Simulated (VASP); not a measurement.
Write the native input for VASP 6.6.1 that does the following.

| Property | Result |
| --- | --- |
| Task | single point |
| Functional | PBEsol |
| Potentials or basis | VASP PAW PBE potentials, release 64 (Cs_sv, Br) |
| Cutoff | 500 eV |
| k mesh | 4 × 4 × 4 |
| Occupations | gaussian, width 0.05 eV |
| Spin | no spin polarisation |
| Dipole correction | no |
| Further INCAR settings | ALGO = Normal; EDIFF = 1e-06; NBANDS = 15 |

The structure of CsBr lies in POSCAR:

```
CsBr
1.0
    0.0000000000      4.0082757975      4.0082757975
    4.0082757975      0.0000000000      4.0082757975
    4.0082757975      4.0082757975      0.0000000000
Cs Br
1 1
Direct
    0.0000000000      0.0000000000      0.0000000000
    0.2500000000      0.2500000000      0.2500000000
```

These files were run (other wordings do the same):

INCAR

```
  ALGO = Normal
  EDIFF = 1E-6
  ENCUT = 500
  GGA = PS
  GGA_COMPAT = False
  ISIF = 2
  ISMEAR = 0
  LASPH = True
  LCHARG = False
  LREAL = False
  LWAVE = False
  NBANDS = 15
  NELM = 120
  PREC = Accurate
  SIGMA = 0.05
```

KPOINTS

```
k-points
0
Gamma
  4 4 4
```

Potentials or basis: VASP PAW PBE potentials, release 64 (Cs_sv, Br).

The run is started by

```bash
$ cat potpaw_PBE.64/Cs_sv/POTCAR potpaw_PBE.64/Br/POTCAR > POTCAR
$ mpirun -np 1 vasp_std > vasp.out
```

It gave:

| Quantity | Value |
| --- | --- |
| Pressure | 0.0 GPa |
| Band gap on the k mesh | 4.10 eV (least direct gap 4.34 eV) |

Caveat: the PAW data sets were made with another functional, which shifts forces and pressure a little; spin-orbit coupling is left out, which moves the levels of the heavy elements.

Wall time 15 s on 1 thread of AMD EPYC 7R13 Processor (Zen 3) (shared host), peak memory 0.21 GiB.
